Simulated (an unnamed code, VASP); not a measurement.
BN: VASP beside the unnamed code

```
B N
1.0
     1.81235   -1.81235    0.00000
     1.81235    0.00000   -1.81235
     7.53807    7.53807    7.53807
B N
6 6
Direct
  0.00000 0.00000 0.38064
  0.33333 0.33333 0.22036
  0.66667 0.66667 0.54093
  0.00000 0.00000 0.86149
  0.33333 0.33333 0.70121
  0.66667 0.66667 0.06007
  0.66667 0.66667 0.42071
  0.00000 0.00000 0.26043
  0.33333 0.33333 0.58100
  0.66667 0.66667 0.90157
  0.00000 0.00000 0.74128
  0.33333 0.33333 0.10015
```

Alike in both runs: task single point; functional PBE; k mesh 10 × 10 × 2; occupations gaussian, width 0.05 eV; no spin polarisation.

|  | VASP | unnamed code |
| --- | --- | --- |
| version | VASP 6.6.1 | unnamed code |
| potentials or method | VASP PAW PBE potentials, release 64 (B, N) | scalar-relativistic, plane waves, PAW |
| plane-wave cutoff (eV) | 520 | 420 |
| valence electrons in the cell | 48 | 48 |

|  | VASP | unnamed code | unnamed code less VASP |
| --- | --- | --- | --- |
| gap on the k mesh at the Fermi level (eV) | 3.05 | 3.05 | +0.005 |
| least direct gap on the mesh (eV) | 4.89 | 4.89 | -0.003 |
| pressure (GPa) | -6.1 | -6.3 | -0.20 |
| traceless stress, the component that is largest in VASP (GPa) | -4.63 | -4.61 | +0.021 |
| rms of the force components (eV/Å) | 0.631 | 0.629 | -0.0023 |

Atom by atom the forces differ by 0.003 eV/Å (rms over components).

Run times:

|  | VASP | unnamed code |
| --- | --- | --- |
| wall time | not given | 2.1 s |
| run on | 1 core | 2 threads |
| processor | Intel Xeon Platinum 8559C (Emerald Rapids) | Intel Xeon Platinum 8488C (Sapphire Rapids) |
| launch command | `mpirun -np 1 vasp_std > vasp.out` | `dft run input.yaml --threads 2 --pin off --max-ram 5120MiB --backend cpu --events-out ev --progress --plain --runs-dir out` |

Each time is that of a single run on a shared host, so it is rough. A time includes anything else that the run computed. The unnamed code was a development build. These times show the scale of the cost.
